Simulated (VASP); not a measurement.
# Zn2GeN2 (P6/mmm) in VASP: a series of runs, part 2 of 2

VASP 6.6.1.

## (4) Relaxation of cell and atoms, PBE

Contents of INCAR:

```
  PREC = Accurate
  ENCUT = 600
  EDIFF = 1E-7
  ISMEAR = 0
  SIGMA = 0.1
  LREAL = False
  LASPH = True
  NELM = 80
  ALGO = Fast
  ISIF = 3
  LWAVE = False
  LCHARG = False
  GGA = PE
  IBRION = 2
  NSW = 90
  EDIFFG = -0.04
```

Contents of KPOINTS:

```
Automatic mesh
0
Gamma
  6 6 4
```

Contents of POSCAR:

```
Zn2GeN2
1.0
    4.0406175400      0.0000000000      0.0000000000
   -2.0203087700      3.4992774300      0.0000000000
    0.0000000000      0.0000000000      5.0850656700
Zn Ge N
2 1 2
Direct
    0.3333333300      0.6666666700      0.0000000000
    0.6666666700      0.3333333300      0.0000000000
    0.0000000000      0.0000000000      0.5000000000
    0.0000000000      0.0000000000      0.1839810800
    0.0000000000      0.0000000000      0.8160189200
```

Potentials or basis: VASP PAW PBE potentials, release 64 (Zn, Ge_d, N).

Command:

```bash
cat potpaw_PBE.64/Zn/POTCAR potpaw_PBE.64/Ge_d/POTCAR potpaw_PBE.64/N/POTCAR > POTCAR
mpirun -np 1 vasp_std > vasp.out
```

OUTCAR:

```text
PREC = Accurate
   ENCUT = 600
   EDIFF = 1E-7
   ISMEAR = 0
   LREAL = False
   LASPH = True
   NELM = 80
   ISIF = 3
   GGA = PE
   IBRION = 2
   NSW = 90
   EDIFFG = -0.04

 ion  position               nearest neighbor table
   1  0.333  0.667  0.000-   2 2.33   2 2.33   2 2.33
   2  0.667  0.333  0.000-   1 2.33   1 2.33   1 2.33
   3  0.000  0.000  0.500-   4 1.61   5 1.61
   4  0.000  0.000  0.184-   3 1.61
   5  0.000  0.000  0.816-   3 1.61

  LATTYP: Found a hexagonal cell.
 ALAT       =     4.0406175400
 C/A-ratio  =     1.2584872534

  Lattice vectors:

 A1 = (   4.0406175400,   0.0000000000,   0.0000000000)
 A2 = (  -2.0203087700,   3.4992774300,   0.0000000000)
 A3 = (   0.0000000000,   0.0000000000,   5.0850656700)

Analysis of symmetry for initial positions (statically):
=====================================================================
 Subroutine PRICEL returns:
 Original cell was already a primitive cell.

 Routine SETGRP: Setting up the symmetry group for a
 hexagonal supercell.

 Subroutine GETGRP returns: Found 24 space group operations
 (whereof 24 operations were pure point group operations)
 out of a pool of 24 trial point group operations.

[... 901 lines left out ...]

 number of electron      47.9999961 magnetization

------------------------ aborting loop EDIFF was not reached (unconverged)  ----------------------------

  FORCE on cell =-STRESS in cart. coord.  units (eV):
  Direction    XX          YY          ZZ          XY          YZ          ZX
  --------------------------------------------------------------------------------------
  -------------------------------------------------------------------------------------
  Total       -1.0287004     -1.0287004      2.3776678      0.0000000      0.0000000      0.0000000
  in kB      -19.4118642    -19.4118641     44.8672587      0.0000000      0.0000000      0.0000000
  external PRESSURE =       2.0145101 kB  Pullay stress =       0.0000000 kB
[... 20 lines left out ...]
  FREE ENERGIE OF THE ION-ELECTRON SYSTEM (eV)
  ---------------------------------------------------
  free  energy   TOTEN  =       -16.9767880548 eV

  energy  without entropy=      -16.9641455225  energy(sigma->0) =      -16.97046679

[... ionic steps 4 to 9 ...]

--------------------------------------- Ionic step       10  -------------------------------------------

 number of electron      47.9999992 magnetization

------------------------ aborting loop because EDIFF is reached ----------------------------------------
[... 73 lines left out ...]
--------------------------------------- Ionic step       12  -------------------------------------------

 number of electron      47.9999998 magnetization

 Free energy of the ion-electron system (eV)
  ---------------------------------------------------
  ext. energy  EPLUGINS =         0.00000000
  ---------------------------------------------------
  free energy    TOTEN  =       -17.83554427 eV

  energy without entropy =      -17.82578913  energy(sigma->0) =      -17.83066670

 E-fermi :   1.9640     XC(G=0):  -9.5606

 val. band max:        1.9204031240   @ k =   0.3333   0.1667   0.2500
 cond. band min:       2.0126929765   @ k =   0.5000  -0.0000   0.2500
 fundamental gap:      0.0922898525
 Fermi energy:         1.9640105069

 k-point     1 :       0.0000    0.0000    0.0000
  band No.  band energies     occupation
      1     -23.1693      2.00000
      2     -23.0586      2.00000
      3     -23.0586      2.00000
      4     -22.8804      2.00000
      5     -22.8804      2.00000
      6     -13.1504      2.00000
[... 672 lines left out ...]
  FREE ENERGIE OF THE ION-ELECTRON SYSTEM (eV)
  ---------------------------------------------------
  free  energy   TOTEN  =       -17.8355442722 eV

  energy  without entropy=      -17.8257891296  energy(sigma->0) =      -17.83066670

 reached required accuracy - stopping structural energy minimisation
```

OSZICAR:

```text
N       E                     dE             d eps       ncg     rms          rms(c)
DAV:   1     0.437220179919E+03    0.43722E+03   -0.25978E+04  1252   0.379E+03
[... 391 lines left out ...]
DAV:   1    -0.178358000222E+02   -0.26822E-03   -0.53922E-03  1308   0.786E-01    0.103E-01
RMM:   2    -0.178355915514E+02    0.20847E-03   -0.54809E-04  1298   0.245E-01    0.486E-02
RMM:   3    -0.178355546266E+02    0.36925E-04   -0.10427E-04  1374   0.730E-02    0.220E-02
RMM:   4    -0.178355454888E+02    0.91378E-05   -0.23377E-05  1388   0.359E-02    0.790E-03
RMM:   5    -0.178355443054E+02    0.11834E-05   -0.69881E-06  1406   0.248E-02    0.286E-03
RMM:   6    -0.178355443432E+02   -0.37812E-07   -0.20044E-06  1340   0.959E-03    0.189E-03
RMM:   7    -0.178355442722E+02    0.70957E-07   -0.58360E-07   961   0.656E-03
  12 F= -.17835544E+02 E0= -.17830667E+02  d E =-.126340E-01
```

CONTCAR:

```text
Zn2GeN2
   1.00000000000000
     4.1149220597153491    0.0000000000000000    0.0000000000000000
    -2.0574610298576745    3.5636270313367810   -0.0000000000000000
    -0.0000000000000000    0.0000000000000000    6.0826357790322794
  Zn              Ge              N
     2     1     2
Direct
     0.3333333300000021    0.6666666699999979    0.0000000000000000
     0.6666666699999979    0.3333333300000021    0.0000000000000000
     0.0000000000000000    0.0000000000000000    0.5000000000000000
     0.0000000000000000    0.0000000000000000    0.2121593484107684
     1.0000000000000000    0.0000000000000000    0.7878406515892317

  0.00000000E+00  0.00000000E+00  0.00000000E+00
  0.00000000E+00  0.00000000E+00  0.00000000E+00
  0.00000000E+00  0.00000000E+00  0.00000000E+00
  0.00000000E+00  0.00000000E+00  0.00000000E+00
  0.00000000E+00  0.00000000E+00  0.00000000E+00
```

It took 24 min on 1 thread of Oxide Virtual Turin-like, shared host; peak memory 0.21 GiB.

What came out:

```yaml
Free_energy: -17.8355 eV
Relaxed_volume: 17.84 Å³/atom
Relaxed_cell: a = 4.115 Å, b = 4.115 Å, c = 6.083 Å, α = 90.00°, β = 90.00°, γ = 120.00°
Space_group_after_relaxing_to_0.1_Å: P6/mmm (No. 191)
Energy_gained_by_relaxing: 503.9 meV/atom
Ionic_steps: 12
Pressure_after_relaxing: 0.1 GPa
Largest_force_after_relaxing: 0.039 eV/Å
Band_gap_on_the_k_mesh: zero (bands 24 and 25 overlap by 2.31 eV)
```

Forces on the atoms (eV/Å):
```
Zn   0.000  0.000  0.000
Zn   0.000  0.000  0.000
Ge   0.000  0.000  0.000
N    0.000  0.000 -0.039
N    0.000  0.000  0.039
```

Step by step:
| step | energy change (eV) | largest force (eV/Å) | pressure (GPa) | volume (Å³) |
| --- | --- | --- | --- | --- |
| 1 | 0.0000 | 2.9586 | 30.87 | 71.90 |
| 2 | -0.3794 | 1.6744 | -10.84 | 102.96 |
| 3 | -1.6608 | 2.6484 | 0.20 | 84.90 |
| 4 | -2.1809 | 1.9335 | -2.74 | 87.43 |
| 5 | -2.2667 | 1.7146 | -3.49 | 88.31 |
| 6 | -2.3402 | 1.3173 | -4.12 | 90.04 |
| 7 | -2.2023 | 3.1651 | 8.12 | 85.30 |
| 8 | -2.5068 | 0.0262 | 0.36 | 87.76 |
| 9 | -2.5069 | 0.0664 | 0.47 | 87.72 |
| 10 | -2.5163 | 0.0533 | 0.23 | 88.45 |
| 11 | -2.5196 | 0.0402 | 0.04 | 89.15 |
| 12 | -2.5196 | 0.0394 | 0.07 | 89.20 |

Final structure:
```yaml
crystal:
  lattice:
    - [4.11492, 0.00000, 0.00000]
    - [-2.05746, 3.56363, 0.00000]
    - [0.00000, 0.00000, 6.08264]
  atoms:
    - { symbol: Zn, position: [0.33333, 0.66667, 0.00000] }
    - { symbol: Zn, position: [0.66667, 0.33333, 0.00000] }
    - { symbol: Ge, position: [0.00000, 0.00000, 0.50000] }
    - { symbol: N, position: [0.00000, 0.00000, 0.21216] }
    - { symbol: N, position: [0.00000, 0.00000, 0.78784] }
```

Levels at points of the mesh, in eV from the Fermi level:
```csv
k point,band 22,band 23,band 24,band 25,band 26,band 27
"(0.00, 0.00, 0.00)",-2.49,-1.22,-1.22,1.46,2.05,3.77
"(0.50, 0.00, 0.00)",-2.23,-1.31,-1.28,-1.04,2.29,2.33
"(0.00, 0.00, 0.50)",-2.11,-1.78,-1.78,0.16,3.86,3.86
"(0.50, 0.00, 0.50)",-2.77,-2.44,-0.31,1.27,1.75,2.41
```

Caveat: the volume moved by over 15 % at a fixed basis, so the end points are rough.

## (5) Single point, PBE

This run uses another cell than the first one, of 17.79 Å³/atom.

Contents of INCAR:

```
  PREC = Accurate
  ENCUT = 520
  EDIFF = 1E-6
  ISMEAR = 0
  SIGMA = 0.1
  LREAL = False
  LASPH = True
  NELM = 80
  ALGO = Fast
  ISIF = 2
  LWAVE = False
  LCHARG = False
  GGA = PE
  NBANDS = 32
```

Contents of KPOINTS:

```
Automatic mesh
0
Gamma
  12 12 6
```

Contents of POSCAR:

```
Zn2GeN2
1.0
    4.1037448741      0.0000000000      0.0000000000
   -2.0518724370      3.5539473116      0.0000000000
    0.0000000000      0.0000000000      6.1000399881
Zn Ge N
2 1 2
Direct
    0.3333333333      0.6666666667      0.0000000000
    0.6666666667      0.3333333333      0.0000000000
    0.0000000000      0.0000000000      0.5000000000
    0.0000000000      0.0000000000      0.2121639326
    0.0000000000      0.0000000000      0.7878360674
```

Command:

```bash
cat potpaw_PBE.64/Zn/POTCAR potpaw_PBE.64/Ge_d/POTCAR potpaw_PBE.64/N/POTCAR > POTCAR
mpirun -np 1 vasp_std > vasp.out
```

It took 4.5 min on 1 thread of Oxide Virtual Turin-like, shared host; peak memory 0.32 GiB.

The run converged. Its results:

```yaml
Free_energy: -17.8548 eV
Pressure: -0.1 GPa
Largest_force: 0.066 eV/Å
Band_gap_on_the_k_mesh: zero (bands 24 and 25 overlap by 2.34 eV)
```

Forces in eV/Å, atoms in the order of the input:
```
Zn   0.000  0.000  0.000
Zn   0.000  0.000  0.000
Ge   0.000  0.000  0.000
N    0.000  0.000  0.066
N    0.000  0.000 -0.066
```

Stress tensor (GPa, compression positive):
```
 0.12  0.00  0.00
 0.00  0.12  0.00
 0.00  0.00 -0.42
```

Levels at points of the mesh, in eV from the Fermi level:
```
           k point  band 21  band 22  band 23  band 24  band 25  band 26  band 27  band 28
(0.00, 0.00, 0.00)    -2.57    -2.54    -1.22    -1.22     1.42     2.05     3.79     3.79
(0.50, 0.00, 0.00)    -2.60    -2.26    -1.32    -1.29    -1.06     2.25     2.32     2.54
(0.00, 0.00, 0.50)    -2.20    -2.11    -1.78    -1.78     0.15     3.89     3.89     4.15
(0.50, 0.00, 0.50)    -4.04    -2.78    -2.43    -0.30     1.27     1.70     2.38     3.74
```

## (6) Relaxation of cell and atoms, PBE

This run uses another cell than the first one, of 17.82 Å³/atom.

Contents of INCAR:

```
SYSTEM = Zn2GeN2
ALGO     = Fast           ! electronic algorithm
EDIFF    = 1E-6           ! SCF threshold, eV
EDIFFG   = -0.01          ! ionic threshold
ENCUT    = 600            ! plane-wave cutoff, eV
GGA      = PE             ! functional
IBRION   = 2              ! ionic algorithm
ISIF     = 3              ! what is computed and relaxed
ISMEAR   = 0              ! smearing method
LASPH    = .True.         ! aspherical terms in the spheres
LCHARG   = .False.        ! write CHGCAR
LREAL    = .False.        ! projectors in reciprocal space
LWAVE    = .False.        ! write WAVECAR
NELM     = 100            ! most SCF steps
NSW      = 100            ! ionic steps
PREC     = Accurate       ! precision mode
SIGMA    = 0.1            ! smearing width, eV
```

Contents of KPOINTS:

```
k-points
0
Gamma
  12 12 6
  0 0 0
```

Contents of POSCAR:

```
Zn2GeN2
1.0
    4.1084589099      0.0000000000      0.0000000000
   -2.0542294549      3.5580297864      0.0000000000
    0.0000000000      0.0000000000      6.0949291209
Zn Ge N
2 1 2
Direct
    0.3333333333      0.6666666667      0.0000000000
    0.6666666667      0.3333333333      0.0000000000
    0.0000000000      0.0000000000      0.5000000000
    0.0000000000      0.0000000000      0.2117267068
    0.0000000000      0.0000000000      0.7882732932
```

Potentials or basis: VASP PAW PBE potentials, release 64 (Zn, Ge_d, N).

Command:

```bash
cat potpaw_PBE.64/Zn/POTCAR potpaw_PBE.64/Ge_d/POTCAR potpaw_PBE.64/N/POTCAR > POTCAR
mpirun -np 1 vasp_std > vasp.out
```

It took 26 min on 1 thread of Oxide Virtual Turin-like, shared host; peak memory 0.38 GiB.

It converged, with:

```
Free energy                           : -17.8585 eV
Relaxed volume                        : 17.80 Å³/atom
Relaxed cell                          : a = 4.108 Å, b = 4.108 Å, c = 6.089 Å, α = 90.00°, β = 90.00°, γ = 120.00°
Space group after relaxing (to 0.1 Å) : P6/mmm (No. 191)
Energy gained by relaxing             : 0.1 meV/atom
Ionic steps                           : 8
Pressure after relaxing               : 0.0 GPa
Largest force after relaxing          : 0.010 eV/Å
Band gap on the k mesh                : zero (bands 24 and 25 overlap by 2.33 eV)
```

Forces on the atoms (eV/Å):
```
Zn   0.000  0.000  0.000
Zn   0.000  0.000  0.000
Ge   0.000  0.000  0.000
N    0.000  0.000  0.010
N    0.000  0.000 -0.010
```

Stress tensor (GPa, compression positive):
```
-0.04  0.00  0.00
 0.00 -0.04  0.00
 0.00  0.00  0.04
```

The path:
```
step  energy change (eV)  largest force (eV/Å)  pressure (GPa)  volume (Å³)
   1              0.0000                0.1072           -0.25        89.10
   2              0.0004                0.1114            0.40        88.74
   3             -0.0005                0.0167            0.24        88.94
   4             -0.0004                0.0338            0.01        88.97
   5             -0.0005                0.0267            0.01        88.96
   6             -0.0005                0.0218            0.03        88.95
   7             -0.0005                0.0185            0.05        88.95
   8             -0.0005                0.0095           -0.01        89.00
```

Final structure:
```
Zn Ge N
1.0
     4.10814    0.00000    0.00000
    -2.05407    3.55775    0.00000
     0.00000    0.00000    6.08942
Zn Ge N
2 1 2
Direct
  0.33333 0.66667 0.00000
  0.66667 0.33333 0.00000
  0.00000 0.00000 0.50000
  0.00000 0.00000 0.21223
  0.00000 0.00000 0.78777
```

Levels at points of the mesh, in eV from the Fermi level:
| k point | band 21 | band 22 | band 23 | band 24 | band 25 | band 26 | band 27 | band 28 |
| --- | --- | --- | --- | --- | --- | --- | --- | --- |
| (0.00, 0.00, 0.00) | -2.58 | -2.52 | -1.23 | -1.23 | 1.44 | 2.05 | 3.78 | 3.84 |
| (0.50, 0.00, 0.00) | -2.59 | -2.25 | -1.32 | -1.29 | -1.06 | 2.27 | 2.33 | 2.54 |
| (0.00, 0.00, 0.50) | -2.22 | -2.11 | -1.79 | -1.79 | 0.15 | 3.87 | 3.88 | 4.17 |
| (0.50, 0.00, 0.50) | -4.05 | -2.78 | -2.45 | -0.30 | 1.26 | 1.72 | 2.39 | 3.76 |

## (7) Overview

| task | cell | k mesh | cutoff (eV) | gap on the mesh (eV) | pressure (GPa) | relaxed volume (Å³/atom) | largest force (eV/Å) |
| --- | --- | --- | --- | --- | --- | --- | --- |
| single point | a = 4.041, b = 4.041, c = 5.085 Å, angles 90.0, 90.0, 120.0°, 5 atoms, atomic positions A | 6 × 6 × 4 | 520 | none | 31.0 | - | 2.96 |
| single point | a = 4.108, b = 4.108, c = 6.095 Å, angles 90.0, 90.0, 120.0°, 5 atoms, atomic positions B | 6 × 6 × 4 | 520 | none | 0.0 | - | 0.07 |
| relaxation of cell and atoms | relaxed from a = 4.041, b = 4.041, c = 5.085 Å, angles 90.0, 90.0, 120.0°, 5 atoms, atomic positions A | 6 × 6 × 4 | 600 | none | 0.1 | 17.84 | 0.04 |
| single point | a = 4.104, b = 4.104, c = 6.100 Å, angles 90.0, 90.0, 120.0°, 5 atoms, atomic positions C | 12 × 12 × 6 | 520 | none | -0.1 | - | 0.07 |
| relaxation of cell and atoms | relaxed from a = 4.108, b = 4.108, c = 6.095 Å, angles 90.0, 90.0, 120.0°, 5 atoms, atomic positions B | 12 × 12 × 6 | 600 | none | 0.0 | 17.80 | 0.01 |

Alike in all rows: level PBE; potentials or basis VASP PAW PBE potentials, release 64 (Zn, Ge_d, N); no spin polarisation; smearing gaussian 0.1 eV.

Caveats: the stress differs along the axes, from 11 to 72 GPa (at least some runs); forces of over 1 eV/Å act on the atoms, so gaps and moduli don't describe the material at rest (at least some runs); the volume moved by over 15 % at a fixed basis, so the end points are rough (at least some runs).

Absolute energies hang on the potentials; compare differences alone.

The gap in the log of VASP goes by the Fermi energy; the results here count the filled bands.